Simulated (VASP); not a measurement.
A run of VASP 6.6.1 is set up as follows.

File INCAR:

```
SYSTEM = C
PREC = Accurate
ENCUT = 520
EDIFF = 1E-6
ISMEAR = 0
SIGMA = 0.15
LREAL = .False.
LASPH = .True.
NELM = 100
ALGO = Normal
ISIF = 2
LWAVE = .False.
LCHARG = .False.
GGA = PE
NBANDS = 16
```

The input KPOINTS:

```
Automatic mesh
0
Gamma
  18 18 6
  0 0 0
```

File POSCAR:

```
C
1.0
    1.2332770792     -2.1360444277      0.0000000000
    1.2332770792      2.1360444277      0.0000000000
    0.0000000000      0.0000000000      8.7070252276
C
4
Direct
    0.1033230752      0.8966769248      0.7208809709
    0.5633426333      0.4366573667      0.2791189228
    0.8966769248      0.1033230752      0.2791190291
    0.4366573667      0.5633426333      0.7208810772
```

Potentials or basis: VASP PAW PBE potentials, release 64 (C).

Launch:

```console
$ cat potpaw_PBE.64/C/POTCAR > POTCAR
$ mpirun -np 1 vasp_std > vasp.out
```

**Question.** What does it give for the pressure?

**Answer.** 0.4 GPa.

**Question.** Estimate the largest force.

**Answer.** 0.011 eV/Å.

Forces on the atoms (eV/Å):
```
C    0.000  0.000  0.011
C    0.000  0.000 -0.010
C    0.000  0.000 -0.011
C    0.000  0.000  0.010
```

Caveat: this functional lacks dispersion, which binds layers or chains, so the pressure and a relaxed spacing across them are unreliable.

Cost: the PBE single point behind this (4 atoms in its input) took 3.2 min of wall time on one MPI rank of AMD EPYC 9R45 (Zen 5). The host was shared, so the time is rough.
